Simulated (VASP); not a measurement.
# Pd (Fm-3m) in VASP: notebook, part 2 of 2

VASP 6.6.1.

### Step 4. Single point, PBE

This run uses another cell than the first one, of 15.33 Å³/atom.

INCAR

```
SYSTEM = Pd
PREC = Accurate
ENCUT = 500
EDIFF = 1E-6
ISMEAR = -1
SIGMA = 0.05
LREAL = .FALSE.
LASPH = .TRUE.
NELM = 120
ALGO = Normal
ISIF = 2
LWAVE = .FALSE.
LCHARG = .TRUE.
GGA = PE
LELF = .TRUE.
LVHAR = .TRUE.
NBANDS = 11
GGA_COMPAT = .FALSE.
```

KPOINTS

```
regular mesh
0
G
  17 17 17
  0 0 0
```

POSCAR

```
Pd
1.0
    0.0000000000      1.9717224244      1.9717224244
    1.9717224244      0.0000000000      1.9717224244
    1.9717224244      1.9717224244      0.0000000000
Pd
1
Direct
    0.0000000000      0.0000000000      0.0000000000
```

Potentials or basis: VASP PAW PBE potentials, release 64 (Pd).

Started as:

```console
cat potpaw_PBE.64/Pd/POTCAR > POTCAR
mpirun -np 1 vasp_std > vasp.out
```

OUTCAR:

```text
SYSTEM = Pd
   PREC = Accurate
   ENCUT = 500
   EDIFF = 1E-6
   ISMEAR = -1
   LREAL = .FALSE.
   LASPH = .TRUE.
   NELM = 120
   ISIF = 2
   GGA = PE

 ion  position               nearest neighbor table
   1  0.000  0.000  0.000-

  LATTYP: Found a face centered cubic cell.
 ALAT       =     3.9434448488

  Lattice vectors:

 A1 = (   0.0000000000,   1.9717224244,   1.9717224244)
 A2 = (   1.9717224244,   0.0000000000,   1.9717224244)
 A3 = (   1.9717224244,   1.9717224244,   0.0000000000)

Analysis of symmetry for initial positions (statically):
=====================================================================
 Subroutine PRICEL returns:
 Original cell was already a primitive cell.

 Routine SETGRP: Setting up the symmetry group for a
 face centered cubic supercell.

 Subroutine GETGRP returns: Found 48 space group operations
 (whereof 48 operations were pure point group operations)
 out of a pool of 48 trial point group operations.

The static configuration has the point symmetry O_h .

Analysis of symmetry for dynamics (positions and initial velocities):
[... 164 lines left out ...]

 k-point     1 :       0.0000    0.0000    0.0000
  band No.  band energies     occupation
      1       2.3000      2.00000
      2       6.4729      2.00000
      3       6.4729      2.00000
      4       6.4729      2.00000
      5       7.9840      2.00000
      6       7.9840      2.00000
      7      26.3114      0.00000
      8      30.8690      0.00000
      9      30.8690      0.00000
     10      30.8690      0.00000
     11      35.4586      0.00000
[... 309 lines left out ...]
 k-point    24 :      -0.1176    0.0588    0.0000
  band No.  band energies     occupation
      1       3.0337      2.00000
      2       6.2277      2.00000
      3       6.6944      2.00000
      4       6.7234      2.00000
      5       7.7743      2.00000
      6       8.0514      2.00000
      7      26.7015      0.00000
      8      27.7899      0.00000
      9      30.6158      0.00000
     10      32.2120      0.00000
     11      34.8716      0.00000

 [... further k-points ...]

------------------------ aborting loop because EDIFF is reached ----------------------------------------

  FORCE on cell =-STRESS in cart. coord.  units (eV):
  Direction    XX          YY          ZZ          XY          YZ          ZX
  --------------------------------------------------------------------------------------
  -------------------------------------------------------------------------------------
  Total       -0.0217989     -0.0217989     -0.0217989      0.0000000      0.0000000      0.0000000
  in kB       -2.2781312     -2.2781312     -2.2781312      0.0000000      0.0000000      0.0000000
  external PRESSURE =      -2.2781312 kB  Pullay stress =       0.0000000 kB

 VOLUME and BASIS-vectors are now :
 -----------------------------------------------------------------------------
  energy-cutoff  :      500.00
  volume of cell :       15.33
      direct lattice vectors                 reciprocal lattice vectors
     0.000000000  1.971722424  1.971722424    -0.253585390  0.253585390  0.253585390
     1.971722424  0.000000000  1.971722424     0.253585390 -0.253585390  0.253585390
     1.971722424  1.971722424  0.000000000     0.253585390  0.253585390 -0.253585390

 POSITION                                       TOTAL-FORCE (eV/Angst)
 -----------------------------------------------------------------------------------
      0.00000      0.00000      0.00000         0.000000      0.000000      0.000000
 -----------------------------------------------------------------------------------
    total drift:                                0.000000     -0.000000      0.000000

  FREE ENERGIE OF THE ION-ELECTRON SYSTEM (eV)
  ---------------------------------------------------
  free  energy   TOTEN  =        -5.2229402393 eV

  energy  without entropy=       -5.2000399035  energy(sigma->0) =       -5.21149007
```

OSZICAR:

```text
N       E                     dE             d eps       ncg     rms          rms(c)
DAV:   1     0.408221588326E+02    0.40822E+02   -0.49700E+03  3638   0.820E+02
DAV:   2    -0.492900563949E+01   -0.45751E+02   -0.44299E+02  4130   0.178E+02
DAV:   3    -0.549590520339E+01   -0.56690E+00   -0.56284E+00  4364   0.210E+01
DAV:   4    -0.549851271847E+01   -0.26075E-02   -0.26072E-02  4355   0.152E+00
DAV:   5    -0.549854270673E+01   -0.29988E-04   -0.29989E-04  4781   0.147E-01    0.695E+00
DAV:   6    -0.523426354450E+01    0.26428E+00   -0.11402E+00  4437   0.862E+00    0.340E+00
DAV:   7    -0.522615991405E+01    0.81036E-02   -0.10068E-02  4642   0.735E-01    0.184E+00
DAV:   8    -0.522294542422E+01    0.32145E-02   -0.10208E-03  4446   0.256E-01    0.643E-02
DAV:   9    -0.522293679753E+01    0.86267E-05   -0.71930E-05  4773   0.712E-02    0.205E-02
DAV:  10    -0.522294099724E+01   -0.41997E-05   -0.82126E-06  4397   0.253E-02    0.733E-03
DAV:  11    -0.522294023933E+01    0.75791E-06   -0.33283E-07  2933   0.552E-03
   1 F= -.52229402E+01 E0= -.52114901E+01  d E =-.229003E-01
```

It took 16 s on 1 thread of Intel Xeon (Emerald Rapids), shared host; peak memory 0.14 GiB.

What came out:

```yaml
Free_energy: -5.2229 eV
Pressure: -0.2 GPa
Band_gap_on_the_k_mesh: zero (bands 5 and 6 overlap by 1.45 eV)
```

Levels at points of the mesh, in eV from the Fermi level:
| k point | band 1 | band 2 | band 3 | band 4 | band 5 | band 6 | band 7 | band 8 | band 9 | band 10 |
| --- | --- | --- | --- | --- | --- | --- | --- | --- | --- | --- |
| (0.00, 0.00, 0.00) | -6.83 | -2.66 | -2.66 | -2.66 | -1.15 | -1.15 | 17.18 | 21.74 | 21.74 | 21.74 |

### Step 5. Summary

```tsv
task	level	potentials or basis	cell	gap on the mesh (eV)	pressure (GPa)
single point	LDA	VASP PAW LDA potentials, release 64 (Pd)	a = 2.715 Å, angles 60.0°, 1 atom	none	0.4
relaxation of cell and atoms	PBE	VASP PAW PBE potentials, release 64 (Pd)	relaxed from a = 2.751 Å, angles 60.0°, 1 atom	none	-0.1
single point	PBE	VASP PAW PBE potentials, release 64 (Pd)	a = 2.788 Å, angles 60.0°, 1 atom	none	-0.2
```

Alike in all rows: no spin polarisation; k mesh 17 × 17 × 17; cutoff (eV) 500; smearing fermi-dirac 0.05 eV.

Absolute energies hang on the potentials; compare differences alone.
